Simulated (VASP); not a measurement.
# K2CdSe2F6 (P1) in VASP: further runs, part 2 of 2

VASP 6.6.1. Earlier steps stand in the parts before.

## (3) Single point, PBE

INCAR

```
SYSTEM = K2CdSe2F6
ALGO = Normal ; EDIFF = 1E-6
ENCUT = 520 ; GGA = PE
GGA_COMPAT = .False. ; ISIF = 2
ISMEAR = -1 ; LASPH = .True.
LCHARG = .False. ; LREAL = .False.
LWAVE = .False. ; NBANDS = 53
NELM = 120 ; PREC = Accurate
SIGMA = 0.05
```

KPOINTS

```
k-points
0
Gamma
  3 3 2
  0 0 0
```

POSCAR

```
K2CdSe2F6
1.0
    5.7768330000      0.0081830000     -0.0739240000
   -2.8813300000      5.1145620000      0.0582320000
   -0.0866760000     -3.3852040000      6.5464890000
K Cd Se F
2 1 2 6
Direct
    0.7247585720      0.6650238039      0.4085582954
    0.2335679627      0.3859278306      0.6569486222
   -0.0212102597      0.9745863918      0.9868344601
    0.6482779699      0.3485295011      0.9822680113
    0.3581041727      0.7283972191      0.0747178321
    0.8558662607      0.0586429137      0.7628855961
    0.8140328795      0.4424727494      0.6146222034
    0.2438999460     -0.1147380705      0.7250623177
    0.2994162776      1.0072721770      0.2642056796
    0.7509258565      0.9741813028      0.2480900705
    0.2697625913      0.4467817999      0.2567912253
```

Potentials or basis: VASP PAW PBE potentials, release 64 (K_sv, Cd, Se, F).

The run is started by

```sh
$ cat potpaw_PBE.64/K_sv/POTCAR potpaw_PBE.64/Cd/POTCAR potpaw_PBE.64/Se/POTCAR potpaw_PBE.64/F/POTCAR > POTCAR
$ mpirun -np 1 vasp_std > vasp.out
```

OUTCAR:

```text
SYSTEM = K2CdSe2F6
   EDIFF = 1E-6
   ENCUT = 520
   GGA = PE
   ISIF = 2
   ISMEAR = -1
   LASPH = .True.
   LREAL = .False.
   NELM = 120
   PREC = Accurate

 ion  position               nearest neighbor table
   1  0.725  0.665  0.409-  11 2.29  10 2.47   6 2.50   7 2.54   4 2.85   2 3.39   2 3.48
   2  0.234  0.386  0.657-   6 2.49   7 2.63   8 2.75   5 2.78   1 3.39   1 3.48
   3  0.979  0.975  0.987-   6 2.09  11 2.34  10 2.36   8 2.55   9 2.61   4 3.19
   4  0.648  0.349  0.982-   1 2.85   3 3.19
   5  0.358  0.728  0.075-   9 1.88  10 2.02   2 2.78
   6  0.856  0.059  0.763-   3 2.09   2 2.49   1 2.50
   7  0.814  0.442  0.615-   1 2.54   2 2.63
   8  0.244  0.885  0.725-   3 2.55   2 2.75
   9  0.299  0.007  0.264-   5 1.88   3 2.61
  10  0.751  0.974  0.248-   5 2.02   3 2.36   1 2.47
  11  0.270  0.447  0.257-   1 2.29   3 2.34

  LATTYP: Found a triclinic cell.
 ALAT       =     5.8706216014
 B/A-ratio  =     1.0023547785
 C/A-ratio  =     1.2681111324
[... 196 lines left out ...]
      1     -28.2110      2.00000
      2     -27.5365      2.00000
      3     -23.9595      2.00000
      4     -23.2434      2.00000
      5     -21.6592      2.00000
      6     -21.2787      2.00000
[... 549 lines left out ...]
     52       8.6707      0.00000
     53       9.1848      0.00000

------------------------ aborting loop because EDIFF is reached ----------------------------------------

  FORCE on cell =-STRESS in cart. coord.  units (eV):
  Direction    XX          YY          ZZ          XY          YZ          ZX
  --------------------------------------------------------------------------------------
  -------------------------------------------------------------------------------------
  Total       -2.7421995      1.6151992      7.7175729      0.3553010     -2.4464524      0.9326494
  in kB      -22.6513341     13.3419965     63.7493096      2.9348859    -20.2083809      7.7039450
  external PRESSURE =      18.1466574 kB  Pullay stress =       0.0000000 kB

 VOLUME and BASIS-vectors are now :
 -----------------------------------------------------------------------------
  energy-cutoff  :      520.00
  volume of cell :      193.96
      direct lattice vectors                 reciprocal lattice vectors
     5.776833000  0.008183000 -0.073924000     0.173640272  0.097223081  0.052573281
    -2.881330000  5.114562000  0.058232000     0.001014004  0.194943532  0.100819159
    -0.086676000 -3.385204000  6.546489000     0.001951754 -0.000636193  0.152450501

 POSITION                                       TOTAL-FORCE (eV/Angst)
 -----------------------------------------------------------------------------------
      2.23524      2.02418      2.65977         1.215910     -0.350230      1.394878
      0.18036     -0.24814      4.30591         0.017251      0.334982     -1.538606
      2.76066      1.65196      6.44470         0.852209     -0.309456     -0.057289
      2.65563     -1.53730      6.40278        -0.160326      0.547579     -1.723383
     -0.03652      3.47543      0.50508        -0.088039      0.164405      0.680917
      4.70910     -2.27559      4.93437        -0.343987     -0.049378      0.072797
      3.37435      0.18909      3.98921        -0.531437     -0.190218      0.462359
     -1.20461      2.07524      4.78013         0.265200      0.869320      1.032923
      1.68582     -0.85475      1.70791         0.460811     -0.180871      0.014288
      1.50953      4.14882      1.62534        -0.735759      0.193493     -0.160697
      0.24879      1.41801      1.68716        -0.951831     -1.029625     -0.178187
 -----------------------------------------------------------------------------------
    total drift:                               -0.000995     -0.000110      0.002058

  FREE ENERGIE OF THE ION-ELECTRON SYSTEM (eV)
  ---------------------------------------------------
  free  energy   TOTEN  =       -35.0894823026 eV

  energy  without entropy=      -35.0383513410  energy(sigma->0) =      -35.06391682
```

stdout:

```text
POSCAR found type information on POSCAR K CdSeF
 POSCAR found :  4 types and      11 ions
 scaLAPACK will be used
 LDA part: xc-table for (Slater+PW92), standard interpolation
 POSCAR, INCAR and KPOINTS ok, starting setup
 FFT: planning ... GRIDC
 FFT: planning ... GRID_SOFT
 FFT: planning ... GRID
 WAVECAR not read
 entering main loop
```

Run time: 5.7 min. Hardware: 1 thread of Intel Xeon 8259CL, shared host; peak memory 0.4 GiB.

Results:

* Free energy: -35.0895 eV
* Pressure: 1.8 GPa
* Largest force: 1.883 eV/Å
* Band gap on the k mesh: 0.17 eV

Forces on the atoms (eV/Å):
```
K    1.216 -0.350  1.395
K    0.017  0.335 -1.539
Cd   0.852 -0.309 -0.057
Se  -0.160  0.548 -1.723
Se  -0.088  0.164  0.681
F   -0.344 -0.049  0.073
F   -0.531 -0.190  0.462
F    0.265  0.869  1.033
F    0.461 -0.181  0.014
F   -0.736  0.193 -0.161
F   -0.952 -1.030 -0.178
```

Levels at points of the mesh, in eV from the valence-band top:
```tsv
k point	band 38	band 39	band 40	band 41	band 42	band 43	band 44	band 45	band 46	band 47
(0.00, 0.00, 0.00)	-1.30	-1.12	-0.98	-0.56	-0.19	0.25	0.75	1.29	2.28	6.32
(0.00, 0.00, 0.50)	-1.26	-1.06	-0.94	-0.60	-0.38	0.18	0.70	1.25	2.51	6.28
```

Caveat: the k points lie up to 0.48 Å⁻¹ apart; forces of over 1 eV/Å act on the atoms, so gaps and moduli don't describe the material at rest. A k mesh can miss the band edges.

## (4) Single point, PBE

INCAR

```
SYSTEM = K2CdSe2F6
  PREC = Accurate
  ENCUT = 520
  EDIFF = 1E-6
  ISMEAR = -1
  SIGMA = 0.05
  LREAL = .False.
  LASPH = .True.
  NELM = 120
  ALGO = Normal
  ISIF = 2
  LWAVE = .False.
  LCHARG = .False.
  GGA = PE
  NBANDS = 53
  GGA_COMPAT = .False.
```

KPOINTS

```
Automatic mesh
0
Gamma
  3 3 2
  0 0 0
```

POSCAR

```
K2CdSe2F6
1.0
    5.7768330000      0.0081830000     -0.0739240000
   -2.8813300000      5.1145620000      0.0582320000
   -0.0866760000     -3.3852040000      6.5464890000
K Cd Se F
2 1 2 6
Direct
    0.6885911679      0.6786272799      0.4108293147
    0.2559207590      0.3963837327      0.6650185265
   -0.0242016446      0.9683090346      0.9816127921
    0.6456729986      0.3655314823      0.9869543967
    0.3511478267      0.6836251531      0.0282510812
    0.8298538757      0.0924396072      0.7992551694
    0.7853557250      0.4178329718      0.6296920971
    0.3691076875     -0.0052005122      0.7895595262
    0.2740414199      0.9503504469      0.2492646716
    0.7057914538      0.9594361543      0.2251855982
    0.2159241235      0.3918630149      0.1935707839
```

The run is started by

```sh
$ cat potpaw_PBE.64/K_sv/POTCAR potpaw_PBE.64/Cd/POTCAR potpaw_PBE.64/Se/POTCAR potpaw_PBE.64/F/POTCAR > POTCAR
$ mpirun -np 1 vasp_std > vasp.out
```

Run time: 5.3 min. Hardware: 1 thread of Intel Xeon 8259CL, shared host; peak memory 0.4 GiB.

Results (log left out):

```yaml
Free_energy: -34.4744 eV
Pressure: 6.6 GPa
Largest_force: 3.764 eV/Å
Band_gap_on_the_k_mesh: 0.37 eV (least direct gap 0.40 eV)
```

Forces in eV/Å, atoms in the order of the input:
```
K    0.409 -0.493  1.250
K    0.044 -0.349 -3.748
Cd   0.695 -2.365 -0.895
Se   0.058  1.262 -0.678
Se  -0.326  1.255  2.645
F    0.499 -0.015 -1.047
F   -0.278  1.021  0.195
F   -0.794  0.444 -0.403
F   -0.160 -0.011 -0.334
F   -0.009 -0.207  0.453
F   -0.137 -0.543  2.562
```

Stress tensor (GPa, compression positive):
```
-0.53  1.35  0.62
 1.35  5.37 -2.41
 0.62 -2.41 14.83
```

Levels at points of the mesh, in eV from the valence-band top:
```
           k point  band 40  band 41  band 42  band 43  band 44  band 45
(0.00, 0.00, 0.00)    -1.64    -0.65    -0.25     0.77     0.98     1.37
(0.00, 0.00, 0.50)    -1.55    -0.76    -0.30     0.64     0.91     1.24
```

Caveat: the k points lie up to 0.48 Å⁻¹ apart; forces of over 1 eV/Å act on the atoms, so gaps and moduli don't describe the material at rest.

## (5) Overview

| cell | gap on the mesh (eV) | pressure (GPa) | largest force (eV/Å) |
| --- | --- | --- | --- |
| as given, atomic positions A | none | 3.8 | 5.66 |
| as given, atomic positions B | 0.17 | 1.8 | 1.88 |
| as given, atomic positions C | 0.37 | 6.6 | 3.76 |

Alike in all rows: task single point; level PBE; potentials or basis VASP PAW PBE potentials, release 64 (K_sv, Cd, Se, F); no spin polarisation; k mesh 3 × 3 × 2; cutoff (eV) 520; smearing fermi-dirac 0.05 eV.

Caveats: all runs use coarse meshes; forces of over 1 eV/Å act on the atoms, so gaps and moduli don't describe the material at rest.

Absolute energies hang on the potentials; compare differences alone.
